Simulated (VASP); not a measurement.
AgBi, 2 atoms in the cell. The typed cell holds 2 atoms: a = 4.343 Å, b = 4.388 Å, c = 4.314 Å, α = 61.57°, β = 60.27°, γ = 60.45°. 

- Program: VASP 6.6.1
- Task: single point
- Functional: r2SCAN
- Potentials or basis: VASP PAW PBE potentials, release 64 (Ag, Bi_d)
- Cutoff: 520 eV
- k mesh: 5 × 5 × 5, shifted
- Occupations: fermi-dirac, width 0.1 eV
- Spin: no spin polarisation
- Dipole correction: no
- Further INCAR settings: ALGO = Normal; EDIFF = 1e-07

Potentials or basis: VASP PAW PBE potentials, release 64 (Ag, Bi_d).

Launch:

```bash
$ cat potpaw_PBE.64/Ag/POTCAR potpaw_PBE.64/Bi_d/POTCAR > POTCAR
$ cp INCAR.step1 INCAR
$ mpirun -np 1 vasp_std > vasp.out
$ cp INCAR.step2 INCAR
$ mpirun -np 1 vasp_std > vasp.out
```

Hardware: 1 thread of AMD EPYC 7R13 Processor (Zen 3) (shared host).

Problem. How long does it take, and how much memory?

Solution. It took 2.8 min on 1 thread of AMD EPYC 7R13 Processor (Zen 3), on a shared host, peak memory 0.21 GiB. Counts: k points 63.
